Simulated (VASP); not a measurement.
Here is a VASP 6.6.1 calculation.

The input INCAR:

```
SYSTEM = Ti3PbO7
PREC = Accurate
ENCUT = 520
EDIFF = 1E-6
ISMEAR = 0
SIGMA = 0.02
LREAL = Auto
LASPH = .True.
NELM = 60
ALGO = Normal
ISIF = 2
LWAVE = .False.
LCHARG = .False.
GGA = PS
NBANDS = 109
KPAR = 2
```

KPOINTS

```
Automatic mesh
0
Gamma
  4 8 4
  0 0 0
```

Contents of POSCAR:

```
Ti3PbO7
1.0
    6.2504336123      0.0000000000      0.0325148593
    0.0000000000      3.7315878081      0.0000000000
   -1.3893189159      0.0000000000      9.9974366111
Ti Pb O
6 2 14
Direct
    0.5609545899      0.7500000000      0.9054027822
    0.4390454101      0.2500000000      0.0945972178
    0.6937542157      0.7500000000      0.5565342515
    0.3062457843      0.2500000000      0.4434657485
    0.2629232737      0.7500000000      0.6662810458
    0.7370767263      0.2500000000      0.3337189542
    0.0309295009      0.7500000000      0.1640792261
    0.9690704991      0.2500000000      0.8359207739
    0.4716465046      0.7500000000      0.0830951393
    0.5283534954      0.2500000000      0.9169048607
    0.7326428076      0.7500000000      0.3670807124
    0.2673571924      0.2500000000      0.6329192876
    0.3564120940      0.7500000000      0.4771182585
    0.6435879060      0.2500000000      0.5228817415
    0.8477857108      0.7500000000      0.9532934874
    0.1522142892      0.2500000000      0.0467065126
    0.9652628161      0.7500000000      0.6188957217
    0.0347371839      0.2500000000      0.3811042783
    0.5810074153      0.7500000000      0.7190142205
    0.4189925847      0.2500000000      0.2809857795
    0.2395543221      0.7500000000      0.8394808834
    0.7604456779      0.2500000000      0.1605191166
```

Potentials or basis: VASP PAW PBE potentials, release 64 (Ti_sv, Pb_d, O).

Launch:

```sh
$ cat potpaw_PBE.64/Ti_sv/POTCAR potpaw_PBE.64/Pb_d/POTCAR potpaw_PBE.64/O/POTCAR > POTCAR
$ mpirun -np 2 vasp_std > vasp.out
```

Problem. Predict the pressure.

Solution. 23.2 GPa.

Problem. Estimate the band gap on the k mesh.

Solution. 1.86 eV (least direct gap 2.07 eV).

Forces on the atoms (eV/Å):
```
Ti  -0.035  0.000 -0.027
Ti   0.035  0.000  0.027
Ti  -0.086  0.000 -0.018
Ti   0.086  0.000  0.018
Ti   0.024  0.000 -0.064
Ti  -0.024  0.000  0.064
Pb   0.005  0.000  0.029
Pb  -0.005  0.000 -0.029
O   -0.009  0.000  0.039
O    0.009  0.000 -0.039
O    0.008  0.000 -0.026
O   -0.008  0.000  0.026
O    0.004  0.000 -0.017
O   -0.004  0.000  0.017
O    0.077  0.000  0.027
O   -0.077  0.000 -0.027
O    0.065  0.000  0.029
O   -0.065  0.000 -0.029
O    0.014  0.000  0.014
O   -0.014  0.000 -0.014
O   -0.046  0.000  0.093
O    0.046  0.000 -0.093
```

Caveat: the cell stands under pressure; the PAW data sets were made with another functional, which shifts forces and pressure a little; spin-orbit coupling is left out, which moves the levels of the heavy elements. A k mesh can miss the band edges.

The PBEsol single point behind this (22 atoms in its input) needed 15 min on 2 MPI ranks of Intel Xeon 6975P-C (Granite Rapids). The host was shared with other jobs.
